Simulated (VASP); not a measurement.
# Ru (P6/mmm) in VASP: single point with r2SCAN

Aim: the single point of Ru with r2SCAN.

All numbers are computed with VASP 6.6.1; they aren't measurements. Logs are shortened: lines on timing, memory, paths and dates and some standing lists are left out, and cuts for length are marked.

## Step 1: The cell of the first run

It takes space group P6/mmm (No. 191, hexagonal). Conventional cell: a = 4.289 Å, b = 4.289 Å, c = 2.652 Å, α = 90.00°, β = 90.00°, γ = 120.00°. Within 3.5 Å of Ru (site symmetry 6/mmm) lie 14 Ru at 2.65 to 2.81 Å. Ru (site symmetry -6m2) has 11 Ru at 2.48 to 2.81 Å within 3.3 Å.

## Step 2: Single point, r2SCAN

File POSCAR:

```
Ru
1.0
    4.2893122621      0.0000000000      0.0000000000
   -2.1446561311      3.7146533838      0.0000000000
    0.0000000000      0.0000000000      2.6522274270
Ru
3
Direct
    0.0000000000      0.0000000000      0.0000000000
    0.3333333333      0.6666666667      0.5000000000
    0.6666666667      0.3333333333      0.5000000000
```

File INCAR.step1:

```
PREC = Accurate
ENCUT = 520
ISMEAR = 0
SIGMA = 0.1
LREAL = False
LASPH = True
NELM = 100
NBANDS = 28
GGA = PE
ALGO = Normal
EDIFF = 1E-4
LWAVE = True
LCHARG = False
```

File INCAR.step2:

```
PREC = Accurate
ENCUT = 520
EDIFF = 1E-6
ISMEAR = 0
SIGMA = 0.1
LREAL = False
LASPH = True
NELM = 100
ALGO = Normal
ISIF = 2
LWAVE = False
LCHARG = True
METAGGA = R2SCAN
LMIXTAU = True
LELF = True
LVHAR = True
NBANDS = 28
ISTART = 1
```

File KPOINTS:

```
regular mesh
0
Gamma
  6 6 6
```

Potentials or basis: VASP PAW PBE potentials, release 64 (Ru_pv).

Launch:

```bash
cat potpaw_PBE.64/Ru_pv/POTCAR > POTCAR
cp INCAR.step1 INCAR
mpirun -np 1 vasp_std > vasp.out
cp INCAR.step2 INCAR
mpirun -np 1 vasp_std > vasp.out
```

OUTCAR:

```text
PREC = Accurate
   ENCUT = 520
   EDIFF = 1E-6
   ISMEAR = 0
   LREAL = False
   LASPH = True
   NELM = 100
   ISIF = 2
   METAGGA = R2SCAN
   ISTART = 1

 ion  position               nearest neighbor table
   1  0.000  0.000  0.000-   2 2.81   3 2.81   2 2.81   3 2.81   3 2.81   3 2.81   2 2.81   2 2.81
                             3 2.81   3 2.81   2 2.81   2 2.81
   2  0.333  0.667  0.500-   3 2.48   3 2.48   3 2.48   1 2.81   1 2.81   1 2.81   1 2.81   1 2.81
                             1 2.81
   3  0.667  0.333  0.500-   2 2.48   2 2.48   2 2.48   1 2.81   1 2.81   1 2.81   1 2.81   1 2.81
                             1 2.81

  LATTYP: Found a hexagonal cell.
 ALAT       =     4.2893122621
 C/A-ratio  =     0.6183339577

  Lattice vectors:

 A1 = (   4.2893122621,   0.0000000000,   0.0000000000)
 A2 = (  -2.1446561311,   3.7146533838,   0.0000000000)
 A3 = (   0.0000000000,   0.0000000000,   2.6522274270)

Analysis of symmetry for initial positions (statically):
=====================================================================
 Subroutine PRICEL returns:
 Original cell was already a primitive cell.

 Routine SETGRP: Setting up the symmetry group for a
 hexagonal supercell.

 Subroutine GETGRP returns: Found 24 space group operations
 (whereof 24 operations were pure point group operations)
 out of a pool of 24 trial point group operations.

The static configuration has the point symmetry D_6h.

Analysis of symmetry for dynamics (positions and initial velocities):
=====================================================================
 Subroutine PRICEL returns:
 Original cell was already a primitive cell.

 Routine SETGRP: Setting up the symmetry group for a
 hexagonal supercell.

 Subroutine GETGRP returns: Found 24 space group operations
 (whereof 24 operations were pure point group operations)
 out of a pool of 24 trial point group operations.

The dynamic configuration has the point symmetry D_6h.

 Subroutine INISYM returns: Found 24 space group operations
 (whereof 24 operations are pure point group operations),
 and found     1 'primitive' translations

----------------------------------------------------------------------------------------

                                     Primitive cell

  volume of cell :      42.2588

  direct lattice vectors                    reciprocal lattice vectors
     4.289312262  0.000000000  0.000000000     0.233137608  0.134602061  0.000000000
    -2.144656131  3.714653384  0.000000000     0.000000000  0.269204121  0.000000000
     0.000000000  0.000000000  2.652227427     0.000000000  0.000000000  0.377041573

  length of vectors
     4.289312262  4.289312262  2.652227427     0.269204121  0.269204121  0.377041573

  position of ions in fractional coordinates (direct lattice)
     0.000000000  0.000000000  0.000000000
     0.333333333  0.666666667  0.500000000
     0.666666667  0.333333333  0.500000000

  ion indices of the primitive-cell ions
   primitive index   ion index
                 1           1
                 2           2
                 3           3

----------------------------------------------------------------------------------------

 KPOINTS: regular mesh

Automatic generation of k-mesh.
 Grid dimensions read from file:
 generate k-points for:    6    6    6

 Generating k-lattice:

  Cartesian coordinates                     Fractional coordinates (reciprocal lattice)
     0.038856268  0.022433677  0.000000000     0.166666667  0.000000000  0.000000000
     0.000000000  0.044867354  0.000000000     0.000000000  0.166666667  0.000000000
     0.000000000  0.000000000  0.062840262     0.000000000  0.000000000  0.166666667

  Length of vectors
     0.044867354  0.044867354  0.062840262

  Shift w.r.t. Gamma in fractional coordinates (k-lattice)
     0.000000000  0.000000000  0.000000000

 Subroutine IBZKPT returns following result:
 ===========================================

 Found     28 irreducible k-points:

 Following reciprocal coordinates:
            Coordinates               Weight
  0.000000  0.000000  0.000000      1.000000
  0.166667  0.000000  0.000000      6.000000
  0.333333  0.000000  0.000000      6.000000
  0.500000  0.000000  0.000000      3.000000
  0.166667  0.166667  0.000000      6.000000
  0.333333  0.166667  0.000000     12.000000
[... 16 lines left out ...]
  0.166667  0.000000  0.500000      6.000000
  0.333333  0.000000  0.500000      6.000000
 [... further k-points ...]
   k-points           NKPTS =     28   k-points in BZ     NKDIM =     28   number of bands    NBANDS=     28
   number of dos      NEDOS =    301   number of ions     NIONS =      3
   total plane-waves  NPLWV =  20480
   dimension x,y,z NGX =    32 NGY =   32 NGZ =   20
   dimension x,y,z NGXF=    64 NGYF=   64 NGZF=   40
   ions per type =               3
   NGX,Y,Z   is equivalent  to a cutoff of  12.40, 12.40, 12.54 a.u.
   NGXF,Y,Z  is equivalent  to a cutoff of  24.81, 24.81, 25.07 a.u.
 SYSTEM =  unknown system
   PREC   = accura    normal or accurate (medium, high low for compatibility)
   ISTART =      1    job   : 0-new  1-cont  2-samecut
   ICHARG =      0    charge: 1-file 2-atom 10-const
   ISPIN  =      1    spin polarized calculation?
   LNONCOLLINEAR =      F non collinear calculations
   LSORBIT =      F    spin-orbit coupling
   LASPH  =      T    aspherical Exc in radial PAW
   ENCUT  =  520.0 eV  38.22 Ry    6.18 a.u.   7.98  7.98  4.93*2*pi/ulx,y,z
   NELM   =    100;   NELMIN=  2; NELMDL=  0     # of ELM steps
   EDIFF  = 0.1E-05   stopping-criterion for ELM
   LREAL  =      F    real-space projection
   EDIFFG = 0.1E-04   stopping-criterion for IOM
   NSW    =      0    number of steps for IOM
   IBRION =     -1    ionic relax: 0-MD 1-quasi-New 2-CG
   NFREE  =      0    steps in history (QN), initial steepest desc. (CG)
   ISIF   =      2    stress and relaxation
   ISYM   =      2    0-nonsym 1-usesym 2-fastsym
   POTIM  = 0.5000    time-step for ionic-motion
   TEBEG  =    0.0;   TEEND  =   0.0 temperature during run
   PSTRESS=    0.0 pullay stress
   NELECT =      42.0000    total number of electrons
   NUPDOWN=      -1.0000    fix difference up-down
   EMIN   =  10.00;   EMAX   =-10.00  energy-range for DOS
   EFERMI =   0.00;   METHOD = LEGACY
   ISMEAR =     0;   SIGMA  =   0.10  broadening in eV -4-tet -1-fermi 0-gaus
   EFERMI_NEDOS =   21; number of points for ismear=-14 and -15
   IALGO  =     38    algorithm
   IMIX   =      4    mixing-type and parameters
     AMIX     =   0.40;   BMIX     =  1.00
     AMIX_MAG =   1.60;   BMIX_MAG =  1.00
  volume/ion in A,a.u.               =      14.09        95.06
  Fermi-wavevector in a.u.,A,eV,Ry     =   1.633750  3.087340 36.315856  2.669140
  Thomas-Fermi vector in A             =   2.725503
   LORBIT       =      0    0 simple, 1 ext, 2 COOP (PROOUT), +10 PAW based schemes
   METAGGA = R2SCAN    functional components
   LHFCALC =     F    Hartree Fock is set to
   AEXX    =    0.0000 exact exchange contribution
   IVDW    =     0    specifies the selected vdW correction
   LEPSILON=     F    determine dielectric tensor
   LRPA    =     F    only Hartree local field effects (RPA)
 non-spin polarized calculation
 Gauss-broadening in eV      SIGMA  =   0.10
  energy-cutoff  :      520.00
  volume of cell :       42.26
 maximum number of plane-waves:      1154
 NGX is ok and might be reduce to    32
   NGX = 15   NGY = 15   NGZ =  9

 number of electron      41.9999993 magnetization

 Free energy of the ion-electron system (eV)
  ---------------------------------------------------
  ext. energy  EPLUGINS =         0.00000000
  ---------------------------------------------------
  free energy    TOTEN  =       -75.38035491 eV

  energy without entropy =      -75.35554545  energy(sigma->0) =      -75.36795018

 E-fermi :  12.2816     XC(G=0): -15.1224

 val. band max:       12.2701628520   @ k =   0.1667   0.0000   0.3333
 cond. band min:      12.2953880129   @ k =   0.3333   0.0000   0.0000
 fundamental gap:      0.0252251610
 Fermi energy:        12.2816006849

 k-point     1 :       0.0000    0.0000    0.0000
  band No.  band energies     occupation
      1     -32.7114      2.00000
      2     -32.7114      2.00000
      3     -32.3099      2.00000
      4     -32.3099      2.00000
      5     -32.0346      2.00000
      6     -31.7871      2.00000
[... 20 lines left out ...]
     27      20.5845      0.00000
     28      21.7875      0.00000

 k-point     2 :       0.1667    0.0000    0.0000
  band No.  band energies     occupation
      1     -32.7750      2.00000
      2     -32.7150      2.00000
      3     -32.2284      2.00000
      4     -32.2110      2.00000
      5     -32.0149      2.00000
      6     -31.8142      2.00000
[... 20 lines left out ...]
     27      18.9837      0.00000
     28      20.5827      0.00000

 k-point     3 :       0.3333    0.0000    0.0000
  band No.  band energies     occupation
      1     -32.8663      2.00000
      2     -32.6392      2.00000
      3     -32.0885      2.00000
      4     -32.0828      2.00000
      5     -32.0246      2.00000
      6     -31.9630      2.00000
[... 20 lines left out ...]
     27      16.2972      0.00000
     28      20.5825      0.00000

 k-point     4 :       0.5000    0.0000    0.0000
  band No.  band energies     occupation
      1     -32.9031      2.00000
      2     -32.5126      2.00000
      3     -32.2668      2.00000
      4     -32.0121      2.00000
      5     -31.9702      2.00000
      6     -31.9078      2.00000
[... 578 lines left out ...]
     27      20.5808      0.00000
     28      20.5833      0.00000

 k-point    23 :       0.1667    0.0000    0.5000
  band No.  band energies     occupation
      1     -32.6591      2.00000
      2     -32.6466      2.00000
      3     -32.6126      2.00000
      4     -32.4903      2.00000
      5     -32.4234      2.00000
      6     -32.0697      2.00000
[... 20 lines left out ...]
     27      20.5808      0.00000
     28      20.5832      0.00000

 k-point    24 :       0.3333    0.0000    0.5000
  band No.  band energies     occupation
      1     -32.6803      2.00000
      2     -32.6705      2.00000
      3     -32.6681      2.00000
      4     -32.4640      2.00000
      5     -32.3527      2.00000
      6     -32.0703      2.00000
[... 20 lines left out ...]
     27      20.5809      0.00000
     28      20.5832      0.00000

 [... further k-points ...]
[... 5 lines left out ...]
  --------------------------------------------------------------------------------------
  -------------------------------------------------------------------------------------
  Total       -1.7444114     -1.7444114     -0.0030002      0.0000000      0.0000000      0.0000000
  in kB      -66.1367377    -66.1367377     -0.1137484      0.0000000      0.0000000      0.0000000
  external PRESSURE =     -44.1290746 kB  Pullay stress =       0.0000000 kB

 VOLUME and BASIS-vectors are now :
 -----------------------------------------------------------------------------
  energy-cutoff  :      520.00
  volume of cell :       42.26
      direct lattice vectors                 reciprocal lattice vectors
     4.289312262  0.000000000  0.000000000     0.233137608  0.134602061  0.000000000
    -2.144656131  3.714653384  0.000000000     0.000000000  0.269204121  0.000000000
     0.000000000  0.000000000  2.652227427     0.000000000  0.000000000  0.377041573

 POSITION                                       TOTAL-FORCE (eV/Angst)
 -----------------------------------------------------------------------------------
      0.00000      0.00000      0.00000         0.000000      0.000000      0.000000
     -0.00000      2.47644      1.32611        -0.000000      0.000000      0.000000
      2.14466      1.23822      1.32611         0.000000      0.000000     -0.000000
 -----------------------------------------------------------------------------------
    total drift:                               -0.000000      0.000000      0.000000

  FREE ENERGIE OF THE ION-ELECTRON SYSTEM (eV)
  ---------------------------------------------------
  free  energy   TOTEN  =       -75.3803549106 eV

  energy  without entropy=      -75.3555454496  energy(sigma->0) =      -75.36795018
```

Wall time 62 s (1 thread of Intel Xeon 6975P-C, shared host); peak memory 0.17 GiB.

What came out:

* Free energy: -75.3804 eV
* Pressure: -4.4 GPa
* Band gap on the k mesh: zero (band 21 reaches 13.45 eV, above the bottom of band 22 at 11.02 eV)

Caveat: the k points lie up to 0.39 Å⁻¹ apart; the PAW data sets were made with another functional, which shifts forces and pressure a little.
